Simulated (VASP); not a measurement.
Write the native input for VASP 6.6.1 that does the following.

```
Task                   : relaxation of cell and atoms
Functional             : r2SCAN
Potentials or basis    : VASP PAW PBE potentials, release 64 (Co)
Cutoff                 : 600 eV
k mesh                 : 12 × 12 × 7
Occupations            : fermi-dirac, width 0.05 eV
Spin                   : collinear spin, ferromagnetic start
Starting moments       : [2.0, 2.0] μB
Target pressure        : 20 GPa
Dipole correction      : no
Further INCAR settings : ALGO = Normal; EDIFF = 1e-06; IBRION = 2; EDIFFG = -0.01; NSW = 60; ISIF = 3
```

Crystal: Co.

```
Co
1.0
     2.47200    0.00000    0.00000
    -1.23600    2.14081    0.00000
     0.00000    0.00000    4.02114
Co
2
Direct
  0.66667 0.33333 0.75000
  0.33333 0.66667 0.25000
```

These files were run (other wordings do the same):

POSCAR

```
Co
1.0
    2.4719999032      0.0000000000      0.0000000000
   -1.2359999516      2.1408147143      0.0000000000
    0.0000000000      0.0000000000      4.0211440800
Co
2
Direct
    0.6666666667      0.3333333333      0.7500000000
    0.3333333333      0.6666666667      0.2500000000
```

INCAR.step1

```
PREC = Accurate
ENCUT = 600
ISMEAR = -1
SIGMA = 0.05
LREAL = False
LASPH = True
NELM = 150
ISPIN = 2
MAGMOM = 2 2
LMAXMIX = 4
GGA = PE
ALGO = Normal
EDIFF = 1E-4
LWAVE = True
LCHARG = False
```

INCAR.step2

```
PREC = Accurate
ENCUT = 600
EDIFF = 1E-6
ISMEAR = -1
SIGMA = 0.05
LREAL = False
LASPH = True
NELM = 150
ALGO = Normal
ISIF = 3
LWAVE = False
LCHARG = False
ISPIN = 2
MAGMOM = 2 2
LORBIT = 11
LMAXMIX = 4
METAGGA = R2SCAN
LMIXTAU = True
IBRION = 2
NSW = 60
EDIFFG = -0.01
PSTRESS = 200.0
ISTART = 1
```

KPOINTS

```
Automatic mesh
0
Gamma
  12 12 7
```

Potentials or basis: VASP PAW PBE potentials, release 64 (Co).

Launch:

```sh
$ cat potpaw_PBE.64/Co/POTCAR > POTCAR
$ cp INCAR.step1 INCAR
$ mpirun -np 1 vasp_std > vasp.out
$ cp INCAR.step2 INCAR
$ mpirun -np 1 vasp_std > vasp.out
```

It gave:

```
Relaxed volume                                             : 9.86 Å³/atom
Relaxed cell                                               : a = 2.415 Å, b = 2.415 Å, c = 3.906 Å, α = 90.00°, β = 90.00°, γ = 120.00°
Space group after relaxing (to 0.1 Å)                      : P6_3/mmc (No. 194)
Energy change on relaxing (the run minimises the enthalpy) : +44.6 meV/atom
Ionic steps                                                : 13
Pressure after relaxing                                    : 20.1 GPa
Net moment                                                 : 3.37 μB per cell
Site moments                                               : Co +1.72 μB
Valence electrons inside the program's atomic spheres      : Co 8.50
```

Caveat: the cell is relaxed towards a set pressure, so the run minimises the enthalpy, not the energy; the PAW data sets were made with another functional, which shifts forces and pressure a little.

It took 16 min on 1 thread of Intel Xeon 8259CL, on a shared host, peak memory 0.2 GiB.
